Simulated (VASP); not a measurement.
Set up this calculation in VASP 6.6.1, as the native input.

```
Task                   : single point
Functional             : PBEsol
Potentials or basis    : VASP PAW PBE potentials, release 64 (La, H)
Cutoff                 : 500 eV
k mesh                 : 11 × 11 × 11
Occupations            : fermi-dirac, width 0.1 eV
Spin                   : no spin polarisation
Dipole correction      : no
Further INCAR settings : ALGO = Normal; EDIFF = 1e-06; NBANDS = 15
```

The structure of LaH3 lies in POSCAR:

```
LaH3
1.0
    0.0000000000      2.7586152000      2.7864800000
    2.7586152000      0.0000000000      2.7864800000
    2.7586152000      2.7586152000      0.0000000000
La H
1 3
Direct
    0.0000000000      0.0000000000      0.0000000000
    0.5000000000      0.5000000000      0.5000000000
    0.7500000000      0.7500000000      0.7500000000
    0.2500000000      0.2500000000      0.2500000000
```

The input as run:

INCAR

```
ALGO = Normal
EDIFF = 1E-6
ENCUT = 500
GGA = PS
GGA_COMPAT = False
ISIF = 2
ISMEAR = -1
LASPH = True
LCHARG = False
LMAXMIX = 6
LREAL = False
LWAVE = False
NBANDS = 15
NELM = 200
PREC = Accurate
SIGMA = 0.1
```

KPOINTS

```
k-points
0
Gamma
  11 11 11
```

Potentials or basis: VASP PAW PBE potentials, release 64 (La, H).

Command:

```sh
$ cat potpaw_PBE.64/La/POTCAR potpaw_PBE.64/H/POTCAR > POTCAR
$ mpirun -np 1 vasp_std > vasp.out
```

It gave:

```json
{
  "Pressure": "-1.8 GPa",
  "Band gap on the k mesh": "zero (bands 7 and 8 overlap by 0.15 eV)"
}
```

Caveat: the PAW data sets were made with another functional, which shifts forces and pressure a little; spin-orbit coupling is left out, which moves the levels of the heavy elements.

It took 100 s on 1 thread of Intel Xeon 8481C, with other jobs on the host, peak memory 0.24 GiB.
